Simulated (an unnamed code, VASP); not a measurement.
## Re in VASP and in the unnamed code

File INCAR:

```
PREC = Accurate
ENCUT = 520
EDIFF = 1E-7
ISMEAR = 0
SIGMA = 0.15
LREAL = False
LASPH = True
NELM = 100
ALGO = Fast
ISIF = 2
LWAVE = False
LCHARG = False
GGA = PS
NBANDS = 10
```

Contents of KPOINTS:

```
regular mesh
0
Gamma
  20 20 20
```

File POSCAR:

```
Re
1.0
    0.0024687500      1.9750000000      1.9750000000
    1.9750000000      0.0024687500      1.9750000000
    1.9774687500      1.9774687500      0.0000000000
Re
1
Direct
    0.0000000000      0.0000000000      0.0000000000
```

Input for the unnamed code:

```yaml
crystal:
  lattice:
    - [0.00246875, 1.975, 1.975]
    - [1.975, 0.00246875, 1.975]
    - [1.97746875, 1.97746875, 0.0]
  atoms:
    - { symbol: Re, position: [0.0, 0.0, 0.0] }
basis:
  ecutwfc: 420
kpoints:
  mp_grid: { grid: [20, 20, 20] }
hamiltonian:
  xc: pbesol
scf:
  occupations: { method: gaussian, width: 0.15 }
output:
  forces: true
  stress: true
  eigenvalues: true
```

Change from the starting cell: strain +0.0025 x Voigt [0, 0, 0, 0, 0, 1], atoms carried along.

Alike in both runs: task single point; functional PBEsol; k mesh 20 × 20 × 20; occupations gaussian, width 0.15 eV; no spin polarisation.

```csv
,VASP,unnamed code
version,VASP 6.6.1,unnamed code
potentials or method,"VASP PAW PBE potentials, release 64 (Re)","scalar-relativistic, plane waves, PAW"
plane-wave cutoff (eV),520,420
valence electrons in the cell,7,15
```

```tsv
	VASP	unnamed code	unnamed code less VASP
gap on the k mesh at the Fermi level (eV)	none	none	-
pressure (GPa)	-19.0	-18.5	+0.45
traceless stress, the component that is largest in VASP (GPa)	-0.49	-0.50	-0.005
```

VASP's potentials were made for PBE, not for PBEsol. A gap of «none» marks a metal or a gap that the smearing closes. VASP's potentials hold 7 valence electrons a cell and the unnamed code's 15, so a difference there can come from the potentials and not from the codes.

Neither program's run includes spin-orbit coupling.

Run times:

- unnamed code: 13 s of wall time on 1 thread of an Arm Neoverse V1, started by `dft run input.yaml --threads 1 --pin off --max-ram 2560MiB --backend cpu --events-out ev --progress --plain --runs-dir out`.

Each run was timed once on a host shared with other jobs, which can slow it. A run may also have computed things that aren't shown. The unnamed code was a development build.
